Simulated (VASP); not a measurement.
Set up this calculation in VASP 6.6.1, as the native input.

* Task: single point
* Functional: PBE
* Potentials or basis: VASP PAW PBE potentials, release 64 (Er, C)
* Cutoff: 600 eV
* k mesh: 5 × 5 × 5
* Occupations: gaussian, width 0.2 eV
* Spin: no spin polarisation
* Dipole correction: no
* Further INCAR settings: ALGO = Normal; EDIFF = 1e-06; NBANDS = 25

The structure of ErC3 lies in POSCAR:

```
ErC3
1.0
    0.0000000000      2.8242592087      2.8242592087
    2.8242592087      0.0000000000      2.8242592087
    2.8242592087      2.8242592087      0.0000000000
Er C
1 3
Direct
    0.0000000000      0.0000000000      0.0000000000
    0.7500000000      0.7500000000      0.7500000000
    0.2500000000      0.2500000000      0.2500000000
    0.5000000000      0.5000000000      0.5000000000
```

The cell was generated, and may not be a known phase.

One way to write it, as run:

INCAR

```
SYSTEM = ErC3
ALGO     = Normal         ! electronic algorithm
EDIFF    = 1E-6           ! SCF threshold, eV
ENCUT    = 600            ! plane-wave cutoff, eV
GGA      = PE             ! functional
GGA_COMPAT= .FALSE.      
ISIF     = 2              ! what is computed and relaxed
ISMEAR   = 0              ! smearing method
LASPH    = .TRUE.         ! aspherical terms in the spheres
LCHARG   = .TRUE.         ! write CHGCAR
LELF     = .TRUE.         ! ELF
LMAXMIX  = 6              ! l up to which the mixer works
LREAL    = .FALSE.        ! projectors in reciprocal space
LVHAR    = .TRUE.       
LWAVE    = .FALSE.        ! write WAVECAR
NBANDS   = 25             ! bands
NELM     = 200            ! most SCF steps
PREC     = Accurate       ! precision mode
SIGMA    = 0.2            ! smearing width, eV
```

KPOINTS

```
k-points
0
G
  5 5 5
  0 0 0
```

Potentials or basis: VASP PAW PBE potentials, release 64 (Er, C).

Command:

```sh
$ cat potpaw_PBE.64/Er/POTCAR potpaw_PBE.64/C/POTCAR > POTCAR
$ mpirun -np 1 vasp_std > vasp.out
```

It gave:

```yaml
Pressure: -6.9 GPa
Band_gap_on_the_k_mesh: 0.01 eV (least direct gap 0.07 eV)
```

Caveat: the cell stands under tension; spin-orbit coupling is left out, which moves the levels of the heavy elements; an odd mesh through Γ misses points on the zone boundary, where band edges can lie; semilocal functionals describe open f shells poorly, which spoils levels, moments and volumes.

Wall time 2.2 min on 1 thread of Intel(R) Xeon(R) Processor (Emerald Rapids) (shared host), peak memory 0.19 GiB.
